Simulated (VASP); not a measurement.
# Zr3W (Cmmm) in VASP: further runs

Zr3W is run at these levels: PBE; tasks: single point.

Everything below comes from runs of VASP 6.6.1. Logs are shortened: lines on timing, memory, paths and dates and some standing lists are left out, and cuts for length are marked.

## 1. The cell of the first run

Symmetry: Cmmm, No. 65, orthorhombic system. Conventional cell: a = 5.732 Å, b = 5.967 Å, c = 5.105 Å, α = 90.00°, β = 90.00°, γ = 90.00°. Within 3.8 Å of Zr (site symmetry m2m) lie 6 Zr at 2.87 to 3.10 Å and 2 W at 2.93 Å. Zr (site symmetry mmm) has 4 W at 2.87 to 2.98 Å and 4 Zr at 2.99 Å within 3.8 Å. W (site symmetry mmm) has 8 Zr at 2.87 to 2.98 Å within 3.8 Å.

The cell was generated, and may not be a known phase.

## 2. Single point, PBE

The input, INCAR:

```
SYSTEM = Zr3W
ALGO = Normal
EDIFF = 1E-6
ENCUT = 500
GGA = PE
GGA_COMPAT = .FALSE.
ISIF = 2
ISMEAR = 0
LASPH = .TRUE.
LCHARG = .FALSE.
LREAL = .FALSE.
LWAVE = .FALSE.
NBANDS = 33
NELM = 120
PREC = Accurate
SIGMA = 0.2
```

The input, KPOINTS:

```
k-points
0
G
  5 5 4
  0 0 0
```

The input, POSCAR:

```
Zr3W
1.0
    2.8661048779     -2.9837145990      0.0000000000
    2.8661048779      2.9837145990      0.0000000000
    0.0000000000      0.0000000000      5.1054845916
Zr W
3 1
Direct
    0.7401781923      0.2598218077      0.0000000000
    0.2598218077      0.7401781923      0.0000000000
    0.0000000000      0.0000000000      0.5000000000
    0.5000000000      0.5000000000      0.5000000000
```

Potentials or basis: VASP PAW PBE potentials, release 64 (Zr_sv, W_sv).

Command:

```console
> cat potpaw_PBE.64/Zr_sv/POTCAR potpaw_PBE.64/W_sv/POTCAR > POTCAR
> mpirun -np 1 vasp_std > vasp.out
```

OUTCAR:

```text
SYSTEM = Zr3W
   EDIFF = 1E-6
   ENCUT = 500
   GGA = PE
   ISIF = 2
   ISMEAR = 0
   LASPH = .TRUE.
   LREAL = .FALSE.
   NELM = 120
   PREC = Accurate

 ion  position               nearest neighbor table
   1  0.740  0.260  0.000-   2 2.87   2 2.87   2 2.87   4 2.93   4 2.93   3 2.99   3 2.99   2 3.10

   2  0.260  0.740  0.000-   1 2.87   1 2.87   1 2.87   4 2.93   4 2.93   3 2.99   3 2.99   1 3.10

   3  0.000  0.000  0.500-   4 2.87   4 2.87   4 2.98   4 2.98   2 2.99   2 2.99   1 2.99   1 2.99

   4  0.500  0.500  0.500-   3 2.87   3 2.87   1 2.93   1 2.93   2 2.93   2 2.93   3 2.98   3 2.98

  LATTYP: Found a base centered orthorhombic cell.
 ALAT       =     5.7322097558
 B/A-ratio  =     1.0410346886
 C/A-ratio  =     0.8906660449

  Lattice vectors:

 A1 = (   2.8661048779,  -2.9837145990,   0.0000000000)
 A2 = (   2.8661048779,   2.9837145990,   0.0000000000)
 A3 = (   0.0000000000,   0.0000000000,   5.1054845916)

Analysis of symmetry for initial positions (statically):
=====================================================================
 Subroutine PRICEL returns:
 Original cell was already a primitive cell.

 Routine SETGRP: Setting up the symmetry group for a
 base centered orthorhombic supercell.

 Subroutine GETGRP returns: Found  8 space group operations
 (whereof  8 operations were pure point group operations)
 out of a pool of  8 trial point group operations.

The static configuration has the point symmetry D_2h.

Analysis of symmetry for dynamics (positions and initial velocities):
=====================================================================
 Subroutine PRICEL returns:
 Original cell was already a primitive cell.

 Routine SETGRP: Setting up the symmetry group for a
 base centered orthorhombic supercell.

 Subroutine GETGRP returns: Found  8 space group operations
 (whereof  8 operations were pure point group operations)
 out of a pool of  8 trial point group operations.

The dynamic configuration has the point symmetry D_2h.

 Subroutine INISYM returns: Found  8 space group operations
 (whereof  8 operations are pure point group operations),
 and found     1 'primitive' translations

----------------------------------------------------------------------------------------

                                     Primitive cell

  volume of cell :      87.3205

  direct lattice vectors                    reciprocal lattice vectors
     2.866104878 -2.983714599  0.000000000     0.174452793 -0.167576349  0.000000000
     2.866104878  2.983714599  0.000000000     0.174452793  0.167576349  0.000000000
     0.000000000  0.000000000  5.105484592     0.000000000  0.000000000  0.195867793

  length of vectors
     4.137282922  4.137282922  5.105484592     0.241899999  0.241899999  0.195867793

  position of ions in fractional coordinates (direct lattice)
     0.740178192  0.259821808  0.000000000
     0.259821808  0.740178192  0.000000000
     0.000000000  0.000000000  0.500000000
     0.500000000  0.500000000  0.500000000

  ion indices of the primitive-cell ions
   primitive index   ion index
                 1           1
                 2           2
                 3           3
                 4           4

----------------------------------------------------------------------------------------

 KPOINTS: k-points

Automatic generation of k-mesh.
 Grid dimensions read from file:
 generate k-points for:    5    5    4

 Generating k-lattice:

  Cartesian coordinates                     Fractional coordinates (reciprocal lattice)
     0.034890559 -0.033515270  0.000000000     0.200000000  0.000000000  0.000000000
     0.034890559  0.033515270  0.000000000     0.000000000  0.200000000  0.000000000
     0.000000000  0.000000000  0.048966948     0.000000000  0.000000000  0.250000000

  Length of vectors
     0.048380000  0.048380000  0.048966948

  Shift w.r.t. Gamma in fractional coordinates (k-lattice)
     0.000000000  0.000000000  0.000000000

 Subroutine IBZKPT returns following result:
 ===========================================

 Found     27 irreducible k-points:

 Following reciprocal coordinates:
            Coordinates               Weight
  0.000000  0.000000  0.000000      1.000000
  0.200000 -0.000000  0.000000      4.000000
  0.400000 -0.000000  0.000000      4.000000
  0.200000  0.200000  0.000000      2.000000
  0.400000  0.200000  0.000000      4.000000
 -0.400000  0.200000  0.000000      4.000000
[... 16 lines left out ...]
  0.400000  0.200000  0.500000      4.000000
 -0.400000  0.200000  0.500000      4.000000
 [... further k-points ...]
   k-points           NKPTS =     27   k-points in BZ     NKDIM =     27   number of bands    NBANDS=     33
   number of dos      NEDOS =    301   number of ions     NIONS =      4
   total plane-waves  NPLWV =  36000
   dimension x,y,z NGX =    30 NGY =   30 NGZ =   40
   dimension x,y,z NGXF=    60 NGYF=   60 NGZF=   80
   ions per type =               3   1
   NGX,Y,Z   is equivalent  to a cutoff of  12.05, 12.05, 13.02 a.u.
   NGXF,Y,Z  is equivalent  to a cutoff of  24.11, 24.11, 26.05 a.u.
 SYSTEM =  Zr3W
   PREC   = accura    normal or accurate (medium, high low for compatibility)
   ISTART =      0    job   : 0-new  1-cont  2-samecut
   ICHARG =      2    charge: 1-file 2-atom 10-const
   ISPIN  =      1    spin polarized calculation?
   LNONCOLLINEAR =      F non collinear calculations
   LSORBIT =      F    spin-orbit coupling
   LASPH  =      T    aspherical Exc in radial PAW
   ENCUT  =  500.0 eV  36.75 Ry    6.06 a.u.   7.54  7.54  9.31*2*pi/ulx,y,z
   NELM   =    120;   NELMIN=  2; NELMDL= -5     # of ELM steps
   EDIFF  = 0.1E-05   stopping-criterion for ELM
   LREAL  =      F    real-space projection
   EDIFFG = 0.1E-04   stopping-criterion for IOM
   NSW    =      0    number of steps for IOM
   IBRION =     -1    ionic relax: 0-MD 1-quasi-New 2-CG
   NFREE  =      0    steps in history (QN), initial steepest desc. (CG)
   ISIF   =      2    stress and relaxation
   ISYM   =      2    0-nonsym 1-usesym 2-fastsym
   POTIM  = 0.5000    time-step for ionic-motion
   TEBEG  =    0.0;   TEEND  =   0.0 temperature during run
   PSTRESS=    0.0 pullay stress
   NELECT =      50.0000    total number of electrons
   NUPDOWN=      -1.0000    fix difference up-down
   EMIN   =  10.00;   EMAX   =-10.00  energy-range for DOS
   EFERMI =   0.00;   METHOD = LEGACY
   ISMEAR =     0;   SIGMA  =   0.20  broadening in eV -4-tet -1-fermi 0-gaus
   EFERMI_NEDOS =   21; number of points for ismear=-14 and -15
   IALGO  =     38    algorithm
   IMIX   =      4    mixing-type and parameters
     AMIX     =   0.40;   BMIX     =  1.00
     AMIX_MAG =   1.60;   BMIX_MAG =  1.00
  volume/ion in A,a.u.               =      21.83       147.32
  Fermi-wavevector in a.u.,A,eV,Ry     =   1.359438  2.568965 25.144540  1.848072
  Thomas-Fermi vector in A             =   2.486186
   LORBIT       =      0    0 simple, 1 ext, 2 COOP (PROOUT), +10 PAW based schemes
   GGA     = PE    functional components
   LHFCALC =     F    Hartree Fock is set to
   AEXX    =    0.0000 exact exchange contribution
   IVDW    =     0    specifies the selected vdW correction
   LEPSILON=     F    determine dielectric tensor
   LRPA    =     F    only Hartree local field effects (RPA)
 non-spin polarized calculation
 Gauss-broadening in eV      SIGMA  =   0.20
  energy-cutoff  :      500.00
  volume of cell :       87.32
 maximum number of plane-waves:      2250
 NGX is ok and might be reduce to    30
   NGX = 15   NGY = 15   NGZ = 19

 number of electron      50.0000004 magnetization

 Free energy of the ion-electron system (eV)
  ---------------------------------------------------
  ext. energy  EPLUGINS =         0.00000000
  ---------------------------------------------------
  free energy    TOTEN  =       -36.13001901 eV

  energy without entropy =      -36.02372394  energy(sigma->0) =      -36.07687148

 E-fermi :   8.8977     XC(G=0): -11.4438

 val. band max:        8.8831646152   @ k =   0.4000  -0.0000   0.0000
 cond. band min:       8.9007278504   @ k =   0.2000   0.2000   0.5000
 fundamental gap:      0.0175632352
 Fermi energy:         8.8976663182

 k-point     1 :       0.0000    0.0000    0.0000
  band No.  band energies     occupation
      1     -64.7318      2.00000
      2     -39.7271      2.00000
      3     -39.5089      2.00000
      4     -39.4166      2.00000
      5     -28.9838      2.00000
      6     -28.9160      2.00000
[... 25 lines left out ...]
     32      11.1206      0.00000
     33      13.3477      0.00000

 k-point     2 :       0.2000   -0.0000    0.0000
  band No.  band energies     occupation
      1     -64.7317      2.00000
      2     -39.7019      2.00000
      3     -39.5174      2.00000
      4     -39.4336      2.00000
      5     -28.9820      2.00000
      6     -28.9156      2.00000
[... 25 lines left out ...]
     32      11.8482      0.00000
     33      12.5337      0.00000

 k-point     3 :       0.4000   -0.0000    0.0000
  band No.  band energies     occupation
      1     -64.7317      2.00000
      2     -39.6383      2.00000
      3     -39.5571      2.00000
      4     -39.4577      2.00000
      5     -28.9793      2.00000
      6     -28.9149      2.00000
[... 25 lines left out ...]
     32      11.2416      0.00000
     33      11.4679      0.00000

 k-point     4 :       0.2000    0.2000    0.0000
  band No.  band energies     occupation
      1     -64.7317      2.00000
      2     -39.6801      2.00000
      3     -39.5000      2.00000
      4     -39.4727      2.00000
      5     -28.9781      2.00000
      6     -28.9152      2.00000
[... 25 lines left out ...]
     32      11.3383      0.00000
     33      11.6355      0.00000

 k-point     5 :       0.4000    0.2000    0.0000
  band No.  band energies     occupation
      1     -64.7316      2.00000
      2     -39.6320      2.00000
      3     -39.5459      2.00000
      4     -39.4734      2.00000
      5     -28.9811      2.00000
      6     -28.9158      2.00000
[... 604 lines left out ...]
 k-point    22 :       0.2000    0.2000    0.5000
  band No.  band energies     occupation
      1     -64.7317      2.00000
      2     -39.6415      2.00000
      3     -39.5410      2.00000
      4     -39.4724      2.00000
      5     -28.9780      2.00000
      6     -28.9175      2.00000
[... 25 lines left out ...]
     32      11.7137      0.00000
     33      11.7969      0.00000

 k-point    23 :       0.4000    0.2000    0.5000
  band No.  band energies     occupation
      1     -64.7316      2.00000
      2     -39.5834      2.00000
      3     -39.5404      2.00000
      4     -39.5294      2.00000
      5     -28.9809      2.00000
      6     -28.9191      2.00000
[... 25 lines left out ...]
     32      11.8274      0.00000
     33      12.2460      0.00000

 k-point    24 :      -0.4000    0.2000    0.5000
  band No.  band energies     occupation
      1     -64.7316      2.00000
      2     -39.6087      2.00000
      3     -39.5400      2.00000
      4     -39.5036      2.00000
      5     -28.9867      2.00000
      6     -28.9162      2.00000
[... 25 lines left out ...]
     32      11.4443      0.00000
     33      13.1305      0.00000

 [... further k-points ...]
[... 5 lines left out ...]
  --------------------------------------------------------------------------------------
  -------------------------------------------------------------------------------------
  Total        0.0940260      0.0047266     -0.0224414      0.0000000      0.0000000      0.0000000
  in kB        1.7252101      0.0867247     -0.4117607      0.0000000      0.0000000      0.0000000
  external PRESSURE =       0.4667247 kB  Pullay stress =       0.0000000 kB

 VOLUME and BASIS-vectors are now :
 -----------------------------------------------------------------------------
  energy-cutoff  :      500.00
  volume of cell :       87.32
      direct lattice vectors                 reciprocal lattice vectors
     2.866104878 -2.983714599  0.000000000     0.174452793 -0.167576349  0.000000000
     2.866104878  2.983714599  0.000000000     0.174452793  0.167576349  0.000000000
     0.000000000  0.000000000  5.105484592     0.000000000  0.000000000  0.195867793

 POSITION                                       TOTAL-FORCE (eV/Angst)
 -----------------------------------------------------------------------------------
      2.86610     -1.43325      0.00000        -0.000000     -0.003339      0.000000
      2.86610      1.43325      0.00000        -0.000000      0.003339     -0.000000
      0.00000      0.00000      2.55274        -0.000000     -0.000000      0.000000
      2.86610      0.00000      2.55274         0.000000     -0.000000      0.000000
 -----------------------------------------------------------------------------------
    total drift:                                0.000000     -0.000000      0.000000

  FREE ENERGIE OF THE ION-ELECTRON SYSTEM (eV)
  ---------------------------------------------------
  free  energy   TOTEN  =       -36.1300190148 eV

  energy  without entropy=      -36.0237239419  energy(sigma->0) =      -36.07687148
```

Run time: 62 s. Hardware: 1 thread of Intel Xeon 8259CL, shared host; peak memory 0.22 GiB.

What came out:

```yaml
Free_energy: -36.1300 eV
Pressure: 0.0 GPa
Largest_force: 0.003 eV/Å
Band_gap_on_the_k_mesh: zero (bands 25 and 26 overlap by 1.07 eV)
```

Forces in eV/Å, atoms in the order of the input:
```
Zr   0.000 -0.003  0.000
Zr   0.000  0.003  0.000
Zr   0.000  0.000  0.000
W    0.000  0.000  0.000
```

Stress tensor (GPa, compression positive):
```
 0.17  0.00  0.00
 0.00  0.01  0.00
 0.00  0.00 -0.04
```

Caveat: spin-orbit coupling is left out, which moves the levels of the heavy elements.

## 3. Single point, PBE

This run uses another cell than the first one, of 21.11 Å³/atom.

The input, INCAR:

```
SYSTEM = Zr3W
PREC = Accurate
ENCUT = 500
EDIFF = 1E-6
ISMEAR = 0
SIGMA = 0.2
LREAL = .False.
LASPH = .True.
NELM = 120
ALGO = Normal
ISIF = 2
LWAVE = .False.
LCHARG = .False.
GGA = PE
NBANDS = 33
GGA_COMPAT = .False.
```

The input, KPOINTS:

```
Automatic mesh
0
Gamma
  4 4 6
  0 0 0
```

The input, POSCAR:

```
Zr3W
1.0
    2.9134678950     -5.0166576397      0.0000000000
    2.9134678950      5.0166576397      0.0000000000
    0.0000000000      0.0000000000      2.8890973173
Zr W
3 1
Direct
    0.0000000000      0.5000000000      0.5000000000
    0.5000000000      0.0000000000      0.5000000000
    0.0000000000      0.0000000000      0.0000000000
    0.5000000000      0.5000000000      0.5000000000
```

Potentials or basis: VASP PAW PBE potentials, release 64 (Zr_sv, W_sv).

Command:

```console
> cat potpaw_PBE.64/Zr_sv/POTCAR potpaw_PBE.64/W_sv/POTCAR > POTCAR
> mpirun -np 1 vasp_std > vasp.out
```

Run time: 59 s. Hardware: 1 thread of Intel Xeon 8259CL, shared host; peak memory 0.23 GiB.

The run converged. Its results:

```yaml
Free_energy: -37.1190 eV
Pressure: -0.2 GPa
Band_gap_on_the_k_mesh: zero (bands 25 and 26 overlap by 1.86 eV)
```

Stress tensor (GPa, compression positive):
```
-0.37  0.00  0.00
 0.00 -0.19  0.00
 0.00  0.00  0.08
```

Levels at points of the mesh, in eV from the Fermi level:
| k point | band 21 | band 22 | band 23 | band 24 | band 25 | band 26 | band 27 | band 28 | band 29 | band 30 |
| --- | --- | --- | --- | --- | --- | --- | --- | --- | --- | --- |
| (0.00, 0.00, 0.00) | -2.49 | -1.22 | -0.78 | 0.20 | 1.19 | 1.33 | 1.44 | 1.50 | 1.52 | 1.55 |
| (0.50, 0.00, 0.00) | -1.59 | -1.51 | -0.97 | -0.76 | -0.35 | 0.09 | 0.15 | 0.37 | 1.86 | 2.36 |
| (0.50, 0.50, 0.00) | -1.29 | -1.23 | -1.19 | -0.88 | -0.26 | -0.19 | -0.02 | 0.12 | 1.90 | 2.34 |
| (0.00, 0.00, 0.50) | -1.49 | -1.15 | -0.90 | -0.80 | -0.73 | -0.67 | 1.27 | 1.52 | 1.54 | 2.19 |
| (0.50, 0.00, 0.50) | -1.44 | -1.40 | -1.39 | -0.84 | 0.30 | 0.48 | 1.50 | 1.82 | 1.86 | 2.29 |
| (0.50, 0.50, 0.50) | -1.79 | -1.54 | -1.10 | -0.66 | -0.64 | 0.27 | 0.53 | 0.90 | 2.20 | 2.64 |

Caveat: the k points lie up to 0.36 Å⁻¹ apart, too coarse for converged energies and pressures of a metal; spin-orbit coupling is left out, which moves the levels of the heavy elements.

## 4. Single point, PBE

This run uses another cell than the first one, of 20.77 Å³/atom.

The input, INCAR:

```
SYSTEM = Zr3W
PREC = Accurate ; ENCUT = 500
EDIFF = 1E-6 ; ISMEAR = 0
SIGMA = 0.2 ; LREAL = .FALSE.
LASPH = .TRUE. ; NELM = 120
ALGO = Normal ; ISIF = 2
LWAVE = .FALSE. ; LCHARG = .FALSE.
GGA = PE ; NBANDS = 33
GGA_COMPAT = .FALSE.
```

The input, KPOINTS:

```
Automatic mesh
0
G
  7 7 2
  0 0 0
```

The input, POSCAR:

```
Zr3W
1.0
    1.6344357134     -2.5227513399      0.0000000000
    1.6344357134      2.5227513399      0.0000000000
    0.0000000000      0.0000000000     10.0763508506
Zr W
3 1
Direct
    0.5000000000      0.5000000000      0.7755496415
    0.0000000000      0.0000000000      0.5000000000
    0.5000000000      0.5000000000      0.2244503585
    0.0000000000      0.0000000000      0.0000000000
```

Command:

```console
> cat potpaw_PBE.64/Zr_sv/POTCAR potpaw_PBE.64/W_sv/POTCAR > POTCAR
> mpirun -np 1 vasp_std > vasp.out
```

Run time: 82 s. Hardware: 1 thread of Intel Xeon 8259CL, shared host; peak memory 0.24 GiB.

It converged, with:

- Free energy: -37.9559 eV
- Pressure: 0.5 GPa
- Largest force: 0.010 eV/Å
- Band gap on the k mesh: zero (bands 25 and 26 overlap by 1.18 eV)

Forces in eV/Å, atoms in the order of the input:
```
Zr   0.000  0.000 -0.010
Zr   0.000  0.000  0.000
Zr   0.000  0.000  0.010
W    0.000  0.000  0.000
```

Stress tensor (GPa, compression positive):
```
0.63 0.00 0.00
0.00 0.52 0.00
0.00 0.00 0.45
```

Levels at points of the mesh, in eV from the Fermi level:
| k point | band 21 | band 22 | band 23 | band 24 | band 25 | band 26 | band 27 | band 28 | band 29 | band 30 |
| --- | --- | --- | --- | --- | --- | --- | --- | --- | --- | --- |
| (0.00, 0.00, 0.00) | -1.08 | -0.36 | 0.01 | 0.08 | 0.35 | 0.47 | 0.65 | 1.37 | 1.77 | 1.91 |
| (0.00, 0.00, 0.50) | -1.07 | -0.26 | 0.04 | 0.13 | 0.29 | 0.41 | 1.00 | 1.19 | 1.48 | 1.87 |

Caveat: spin-orbit coupling is left out, which moves the levels of the heavy elements.

## 5. Overview

| cell | k mesh | gap on the mesh (eV) | pressure (GPa) |
| --- | --- | --- | --- |
| a = 4.137, b = 4.137, c = 5.105 Å, angles 90.0, 90.0, 92.3°, 4 atoms, atomic positions A | 5 × 5 × 4 | none | 0.0 |
| a = 5.801, b = 5.801, c = 2.889 Å, angles 90.0, 90.0, 119.7°, 4 atoms, atomic positions B | 4 × 4 × 6 | none | -0.2 |
| a = 3.006, b = 3.006, c = 10.076 Å, angles 90.0, 90.0, 114.1°, 4 atoms, atomic positions C | 7 × 7 × 2 | none | 0.5 |

Alike in all rows: task single point; level PBE; potentials or basis VASP PAW PBE potentials, release 64 (Zr_sv, W_sv); no spin polarisation; cutoff (eV) 500; smearing gaussian 0.2 eV.

Caveats: some runs use coarse meshes; spin-orbit coupling is left out, which moves the levels of the heavy elements.

Absolute energies hang on the potentials; compare differences alone.

The gap in the log of VASP goes by the Fermi energy; the results here count the filled bands.